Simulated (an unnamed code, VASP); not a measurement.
# Two plane-wave programs on BaTiO3

The input INCAR:

```
PREC = Accurate
ENCUT = 520
EDIFF = 1E-6
ISMEAR = 0
SIGMA = 0.05
LREAL = False
LASPH = True
NELM = 80
ALGO = Normal
ISIF = 2
LWAVE = False
LCHARG = False
GGA = PE
NBANDS = 28
```

Contents of KPOINTS:

```
regular mesh
0
Gamma
  8 8 6
```

File POSCAR:

```
BaTiO3
1.0
    3.9651127151      0.0005434174      0.0379416924
    0.0005434174      3.9655730000     -0.0290372450
    0.0400023917     -0.0306143235      4.1801341943
Ba Ti O
1 1 3
Direct
    0.0171647515      0.0212809723      1.0177369995
    0.5290331681      0.5464436339      0.5197507386
    0.4631341706      0.4091835920      0.0511782281
    0.5666204937     -0.0357068476      0.4008785374
   -0.0759525838      0.5587986494      0.5384554964
```

Input for the unnamed code:

```yaml
crystal:
  lattice:
    - [3.9651127151, 0.0005434174, 0.0379416924]
    - [0.0005434174, 3.965573, -0.029037245]
    - [0.0400023917, -0.0306143235, 4.1801341943]
  atoms:
    - { symbol: Ba, position: [0.0171647515, 0.0212809723, 1.0177369995] }
    - { symbol: Ti, position: [0.5290331681, 0.5464436339, 0.5197507386] }
    - { symbol: O, position: [0.4631341706, 0.409183592, 0.0511782281] }
    - { symbol: O, position: [0.5666204937, -0.0357068476, 0.4008785374] }
    - { symbol: O, position: [-0.0759525838, 0.5587986494, 0.5384554964] }
basis:
  ecutwfc: 420
kpoints:
  mp_grid: { grid: [8, 8, 6] }
hamiltonian:
  xc: pbe
scf:
  occupations: { method: gaussian, width: 0.05 }
output:
  forces: true
  stress: true
  eigenvalues: true
```

Change from the starting cell: all atoms moved at random (sigma 0.22 Å a component), cell strained at random (sigma 0.01).

Alike in both runs: task single point; functional PBE; k mesh 8 × 8 × 6; occupations gaussian, width 0.05 eV; no spin polarisation.

|  | VASP | unnamed code |
| --- | --- | --- |
| version | VASP 6.6.1 | unnamed code |
| potentials or method | VASP PAW PBE potentials, release 64 (Ba_sv, Ti_sv, O) | scalar-relativistic, plane waves, PAW |
| plane-wave cutoff (eV) | 520 | 420 |
| valence electrons in the cell | 40 | 40 |

```tsv
	VASP	unnamed code	unnamed code less VASP
gap on the k mesh at the Fermi level (eV)	2.59	2.63	+0.041
least direct gap on the mesh (eV)	3.01	3.05	+0.046
pressure (GPa)	27.2	24.4	-2.83
traceless stress, the component that is largest in VASP (GPa)	23.39	21.47	-1.919
rms of the force components (eV/Å)	3.551	3.341	-0.2096
```

Atom by atom the forces differ by 0.234 eV/Å (rms over components).

Spin-orbit coupling is off throughout.

How long it took:

- unnamed code: 14 s of wall time on 2 threads of an Arm Neoverse V2, started by `dft run input.yaml --threads 2 --pin off --max-ram 5120MiB --backend cpu --events-out ev --progress --plain --runs-dir out`.

Each run was timed once on a shared host, so it is rough. A run may also have computed things that aren't shown. The unnamed code was a development build. These times show the scale of the cost.
